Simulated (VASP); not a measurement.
# SnS2 in VASP: a run that goes wrong, beside a sound one

Two runs on SnS2: the first has a flaw, the second is sound.

Everything below comes from runs of VASP 6.6.1. Logs are shortened: lines on timing, memory, paths and dates and some standing lists are left out, and cuts for length are marked.

## 1. The cell of the first run

The cell holds a sheet with vacuum, 3 atoms: a = 3.639 Å, b = 3.639 Å, c = 18.934 Å, α = 90.00°, β = 90.00°, γ = 120.00°.

## 2. A run with an altered input

INCAR

```
SYSTEM = SnS2
GGA = RE
LDIPOL = .TRUE.
IDIPOL = 3
DIPOL = 0.5 0.5 0.499
ISMEAR = 0
SIGMA = 0.03
LWAVE = .FALSE.
LCHARG = .FALSE.
ISIF = 0
PREC = Accurate
LASPH = .TRUE.
LREAL = .FALSE.
ALGO = Normal
EDIFF = 1E-6
NELM = 50
GGA_COMPAT = .FALSE.
ENCUT = 340
EFERMI = MIDGAP
NBANDS = 12
```

KPOINTS

```
Automatic mesh
0
Gamma
  7 7 1
  0 0 0
```

POSCAR

```
SnS2
1.0
    3.6390000000      0.0000000000      0.0000000000
   -1.8195000000     -3.1514664444      0.0000000000
    0.0000000000      0.0000000000    -18.9340000000
S Sn
2 1
Direct
    0.0000000000      0.0000000000      0.4225203300
    0.3333333300      0.6666666700      0.5774796700
    0.6666666700      0.3333333300      0.4978874000
```

Potentials or basis: VASP PAW PBE potentials, release 64 (S, Sn_d).

Run with:

```
cat potpaw_PBE.64/S/POTCAR potpaw_PBE.64/Sn_d/POTCAR > POTCAR
mpirun -np 1 vasp_std > vasp.out
```

OUTCAR:

```text
SYSTEM = SnS2
   GGA = RE
   ISMEAR = 0
   ISIF = 0
   PREC = Accurate
   LASPH = .TRUE.
   LREAL = .FALSE.
   EDIFF = 1E-6
   NELM = 50
   ENCUT = 340
   EFERMI = MIDGAP

 Found      8 irreducible k-points:

 Following reciprocal coordinates:
            Coordinates               Weight
  0.000000  0.000000  0.000000      1.000000
  0.142857 -0.000000  0.000000      6.000000
  0.285714  0.000000  0.000000      6.000000
  0.428571  0.000000  0.000000      6.000000
  0.142857  0.142857  0.000000      6.000000
  0.285714  0.142857  0.000000     12.000000
```

On the terminal:

```text
POSCAR found type information on POSCAR S Sn
 POSCAR found :  2 types and       3 ions
[... 30 lines left out ...]

1
```

stdout:

```text
POSCAR found type information on POSCAR S Sn
 POSCAR found :  2 types and       3 ions
 scaLAPACK will be used
 -----------------------------------------------------------------------------
|                                                                             |
|                                                                             |
[... 22 lines left out ...]
|                                                                             |
|       ---->  I REFUSE TO CONTINUE WITH THIS SICK JOB ... BYE!!! <----       |
|                                                                             |
 -----------------------------------------------------------------------------

1
```

It took 0.4 s on 1 thread of AMD EPYC 9R45 (Zen 5), shared host.

The input was rejected before any iteration. The input was made wrong on purpose: too few bands (KPAR = left out).

## 3. Single point, revPBE (last atom moved by 0.04 Å along z)

Edit INCAR of step 2 so:

```diff
@@ -15,3 +15,3 @@
 EDIFF = 1E-6
-NELM = 50
+NELM = 120
 GGA_COMPAT = .FALSE.
@@ -19,2 +19 @@
 EFERMI = MIDGAP
-NBANDS = 12
```

KPOINTS is that of step 2.

POSCAR is that of step 2.

Potentials or basis: VASP PAW PBE potentials, release 64 (S, Sn_d).

Run with:

```
cat potpaw_PBE.64/S/POTCAR potpaw_PBE.64/Sn_d/POTCAR > POTCAR
mpirun -np 1 vasp_std > vasp.out
```

Run time: 18 s. Hardware: 1 thread of AMD EPYC 9R45 (Zen 5), shared host; peak memory 0.2 GiB.

Results (log left out):

| Item | Value |
| --- | --- |
| Free energy | -12.3606 eV |
| Largest force | 0.881 eV/Å |
| Band gap on the k mesh | 1.76 eV (least direct gap 2.02 eV) |

Forces in eV/Å, atoms in the order of the input:
```
S    0.000  0.000  0.881
S    0.000  0.000 -0.073
Sn   0.000  0.000 -0.807
```

Levels at points of the mesh, in eV from the valence-band top:
```
           k point  band 10  band 11  band 12  band 13  band 14  band 15  band 16  band 17
(0.00, 0.00, 0.00)    -0.61    -0.61    -0.05    -0.05     2.61     3.96     5.52     5.52
```

Caveat: the cell differs from its parent crystal (last atom moved by 0.04 Å along z); the PAW data sets were made with another functional, which shifts forces and pressure a little; spin-orbit coupling is left out, which moves the levels of the heavy elements.
